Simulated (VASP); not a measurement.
The system is HgTe.

```
Hg Te
1.0
     4.66293    0.00000    0.00000
    -2.33146    4.03821    0.00000
     0.00000    0.00000   10.40800
Hg Te
3 3
Direct
  0.68832 0.68832 0.00000
  0.31168 0.00000 0.66667
  0.00000 0.31168 0.33333
  0.51372 0.51372 0.50000
  0.48628 0.00000 0.16667
  0.00000 0.48628 0.83333
```

Base run:

```yaml
Program: VASP 6.6.1
Functional: LDA
Potentials_or_basis: VASP PAW LDA potentials, release 64 (Hg, Te)
Cutoff: 500 eV
k_mesh: 4 × 4 × 2
Occupations: gaussian, width 0.01 eV
Spin: no spin polarisation
```

Its results: band gap on the k mesh 0.60 eV (least direct gap 0.77 eV); pressure -2.8 GPa; largest force 0.076 eV/Å.

Question: The run is repeated on the same cell with these changes: k mesh from 4 × 4 × 2 to 3 × 3 × 1. What comes out?

Answer: Band gap on the k mesh 0.75 eV; pressure -2.3 GPa; largest force 0.086 eV/Å.

Caveats: some runs use coarse meshes; spin-orbit coupling is left out, which moves the levels of the heavy elements.

A k mesh can miss the band edges.

Timing: of two timed runs behind this (LDA single point; inputs of 6 atoms), the shorter took 17 s of wall time and the longer 60 s, on one MPI rank of AMD EPYC (Zen 3) or Intel Xeon 8481C. Launch command: `mpirun -np 1 vasp_std > vasp.out`. The hosts were shared, so the times are rough.
